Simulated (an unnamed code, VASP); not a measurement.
TlAs2 in VASP and in the unnamed code

```xyz
3
Lattice="0.0000 3.4174 3.4174 3.4174 0.0000 3.4174 3.4174 3.4174 0.0000" Properties=species:S:1:pos:R:3 pbc="T T T"
Tl    0.0000    0.0000    0.0000
As    1.7087    1.7087    1.7087
As    5.1261    5.1261    5.1261
```

Alike in both runs: task relaxation of cell and atoms; functional PBE; k mesh 12 × 12 × 12; occupations gaussian, width 0.1 eV; no spin polarisation.

|  | VASP | unnamed code |
| --- | --- | --- |
| version | VASP 6.6.1 | unnamed code |
| potentials or method | VASP PAW PBE potentials, release 64 (Tl_d, As) | scalar-relativistic, plane waves, PAW |
| plane-wave cutoff (eV) | 600 | 420 |
| valence electrons in the cell | 23 | 43 |

|  | VASP | unnamed code | unnamed code less VASP |
| --- | --- | --- | --- |
| gap on the k mesh at the Fermi level, each at its own relaxed structure (eV) | none | none | - |
| relaxed volume (Å³/atom) | 26.79 | 26.78 | -0.009 |
| relaxed length of the cell vector where the two differ most in proportion (Å) | 4.844 | 4.843 | -0.0006 |

A gap of «none» marks a metal or a gap that the smearing closes. VASP's potentials hold 23 valence electrons a cell and the unnamed code's 43, so a difference there can come from the potentials and not from the codes.

Neither program's run includes spin-orbit coupling.

Cost of the runs:

- unnamed code: 12 s of wall time on 1 thread of an AMD EPYC 9R45 (Zen 5), started by `dft run input.yaml --threads 1 --pin off --max-ram 2560MiB --backend cpu --events-out ev --progress --plain --runs-dir out`.

Each time is that of a single run on a host shared with other jobs, which can slow it. The unnamed code's time covers its whole relaxation, of 4 steps. The unnamed code was a development build.
